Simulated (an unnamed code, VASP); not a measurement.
## One calculation of BeB2, two programs

```
Be B
1.0
     3.04115    0.00000    0.00000
    -1.52057    2.63371    0.00000
     0.00000    0.00000   24.94823
Be B
1 2
Direct
  0.00000 0.00000 0.31158
  0.33333 0.66667 0.28939
  0.66667 0.33333 0.28939
```

Change from the starting cell: species swapped into a sheet of the MB2-top type.

Alike in both runs: functional PBE; k mesh 6 × 6 × 1; occupations gaussian, width 0.1 eV; no spin polarisation.

The unnamed code relaxed the structure, and its values are those at the end. VASP's run is a single point on that final structure, the one shown.

|  | VASP | unnamed code |
| --- | --- | --- |
| version | VASP 6.6.1 | unnamed code |
| potentials or method | VASP PAW PBE potentials, release 64 (Be, B), cutoff 520 eV | scalar-relativistic, plane waves, PAW |
| valence electrons in the cell | 8 | 8 |

|  | VASP | unnamed code | unnamed code less VASP |
| --- | --- | --- | --- |
| gap on the k mesh at the Fermi level (eV) | none | none | - |
| rms of the force components (eV/Å) | 0.005 | 0.007 | +0.0019 |

A gap of «none» marks a metal or a gap that the smearing closes. The functional is the same, so the differences come from potentials, cutoffs and numerics. The unnamed code's warnings: slab cell height set.

The k mesh is coarse, so the values compare programs but aren't converged.

How long it took:

- unnamed code: 8.3 s of wall time on 1 thread of an Arm Neoverse V2, started by `dft run input.yaml --threads 1 --pin off --max-ram 2048MiB --backend cpu --events-out ev --progress --plain --runs-dir out`.

Each time is that of a single run on a host shared with other jobs, which can slow it. The unnamed code's time covers its whole relaxation, of 4 steps. The unnamed code was a development build.
